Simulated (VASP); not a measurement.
Crystal: Au.

```xyz
1
Lattice="0.0000 2.0502 2.0502 2.0502 0.0000 2.0502 2.0502 2.0502 0.0000" Properties=species:S:1:pos:R:3 pbc="T T T"
Au    0.0000    0.0000    0.0000
```

Base run:

| Quantity | Value |
| --- | --- |
| Program | VASP 6.6.1 |
| Functional | r2SCAN |
| Potentials or basis | VASP PAW PBE potentials, release 64 (Au) |
| Cutoff | 520 eV |
| k mesh | 14 × 14 × 14 |
| Occupations | fermi-dirac, width 0.03 eV |
| Spin | no spin polarisation |

Its results: band gap on the k mesh zero (an odd number of electrons rules out a gap without spin polarisation); pressure 3.0 GPa.

The run is repeated on the same cell with these changes: functional from r2SCAN to LDA; potentials or basis from VASP PAW PBE potentials, release 64 (Au) to VASP PAW LDA potentials, release 64 (Au). What comes out?

Band gap on the k mesh zero (an odd number of electrons rules out a gap without spin polarisation); pressure -6.4 GPa.

Caveats: spin-orbit coupling is left out, which moves the levels of the heavy elements; the cell stands under pressure (at least some runs); the PAW data sets were made with another functional, which shifts forces and pressure a little (at least some runs); the cell stands under tension (at least some runs).

Run times: of two timed runs behind this, the shorter took 11 s of wall time and the longer 84 s, on one MPI rank of Intel Xeon 8259CL. Launch command: `mpirun -np 1 vasp_std > vasp.out`. The hosts were shared with other jobs.
